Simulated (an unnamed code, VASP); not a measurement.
One calculation of CdTe3, two programs

```
CELL_PARAMETERS angstrom
-3.13065 3.13065 3.13065
3.13065 -3.13065 3.13065
3.13065 3.13065 -3.13065
ATOMIC_POSITIONS crystal
Cd 0.00000 0.00000 0.00000
Te 0.50000 0.00000 0.50000
Te 0.00000 0.50000 0.50000
Te 0.50000 0.50000 0.00000
```

Alike in both runs: task relaxation of cell and atoms; functional PBE; k mesh 8 × 8 × 8; occupations gaussian, width 0.1 eV; no spin polarisation.

```csv
,VASP,unnamed code
version,VASP 6.6.1,unnamed code
potentials or method,"VASP PAW PBE potentials, release 64 (Cd, Te)","scalar-relativistic, plane waves, PAW"
plane-wave cutoff (eV),600,420
valence electrons in the cell,30,68
```

```tsv
	VASP	unnamed code	unnamed code less VASP
gap on the k mesh at the Fermi level, each at its own relaxed structure (eV)	none	none	-
relaxed volume (Å³/atom)	30.74	30.74	+0.002
relaxed length of the cell vector where the two differ most in proportion (Å)	5.426	5.426	+0.0001
```

A gap of «none» marks a metal or a gap that the smearing closes. VASP's potentials hold 30 valence electrons a cell and the unnamed code's 68, so a difference there can come from the potentials and not from the codes.

Spin-orbit coupling is off throughout.

Time and hardware:

|  | VASP | unnamed code |
| --- | --- | --- |
| wall time | not given | 11 s |
| run on | 1 core | 1 thread |
| processor | Intel Xeon 6975P-C (Granite Rapids) | Intel Xeon 6975P-C (Granite Rapids) |
| launch command | `mpirun -np 1 vasp_std > vasp.out` | `dft run input.yaml --threads 1 --pin off --max-ram 2560MiB --backend cpu --events-out ev --progress --plain --runs-dir out` |

Each time is that of a single run on a shared host, so it is rough. The unnamed code's time covers its whole relaxation, of 3 steps. The unnamed code was a development build.
